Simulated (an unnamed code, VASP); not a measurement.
Ge in VASP and in the unnamed code

The input INCAR:

```
PREC = Accurate ; ENCUT = 600
EDIFF = 1E-7 ; ISMEAR = 0
SIGMA = 0.1 ; LREAL = F
LASPH = T ; NELM = 60
ALGO = Normal ; ISIF = 3
LWAVE = F ; LCHARG = F
GGA = PE ; IBRION = 2
NSW = 90 ; EDIFFG = -0.04
```

The input KPOINTS:

```
Automatic mesh
0
Gamma
  6 6 4
```

POSCAR

```
Ge
1.0
    1.6204721700     -2.1509073000      0.0000000000
    1.6204721700      2.1509073000      0.0000000000
    0.0000000000      0.0000000000      6.9423238800
Ge
2
Direct
    0.0000000000      0.0000000000      0.6787931200
    0.0000000000      0.0000000000      0.3212068800
```

Input for the unnamed code:

```yaml
crystal:
  lattice:
    - [1.62047217, -2.1509073, 0.0]
    - [1.62047217, 2.1509073, 0.0]
    - [0.0, 0.0, 6.94232388]
  atoms:
    - { symbol: Ge, position: [0.0, 0.0, 0.67879312] }
    - { symbol: Ge, position: [0.0, 0.0, 0.32120688] }
basis:
  ecutwfc: 420
kpoints:
  mp_grid: { grid: [6, 6, 4] }
hamiltonian:
  xc: pbe
scf:
  occupations: { method: gaussian, width: 0.1 }
  lower_state_search: "off"
output:
  forces: true
  stress: true
  eigenvalues: true
relax:
  adjacent_minimum: "off"
  f_tol: 0.04
  max_steps: 70
  cell: { stress_tol: 0.4 }
```

Alike in both runs: task relaxation of cell and atoms; functional PBE; k mesh 6 × 6 × 4; occupations gaussian, width 0.1 eV; no spin polarisation.

```csv
,VASP,unnamed code
version,VASP 6.6.1,unnamed code
potentials or method,"VASP PAW PBE potentials, release 64 (Ge_d), cutoff 600 eV","scalar-relativistic, plane waves, PAW"
valence electrons in the cell,28,28
```

|  | VASP | unnamed code | unnamed code less VASP |
| --- | --- | --- | --- |
| gap on the k mesh at the Fermi level, each at its own relaxed structure (eV) | none | none | - |
| relaxed volume (Å³/atom) | 19.84 | 19.98 | +0.132 |
| relaxed length of the cell vector where the two differ most in proportion (Å) | 2.789 | 2.743 | -0.0464 |

A gap of «none» marks a metal or a gap that the smearing closes.

The k mesh is coarse, so the values compare programs but aren't converged. Noted on VASP's run: the volume moved by over 15 %.

Run times:

|  | VASP | unnamed code |
| --- | --- | --- |
| wall time | not given | 64 s |
| run on | 1 core | 1 thread |
| processor | Intel Xeon Platinum 8375C (Ice Lake) | Intel Xeon at 2.5 GHz (Skylake/Cascade Lake) |
| launch command | `mpirun -np 1 vasp_std > vasp.out` | `dft run input.yaml --threads 1 --pin off --max-ram 2560MiB --backend cpu --events-out ev --progress --plain --runs-dir out` |

Each run was timed once on a host shared with other jobs, which can slow it. The unnamed code's time covers its whole relaxation, of 18 steps. The unnamed code was a development build. These times show the scale of the cost.
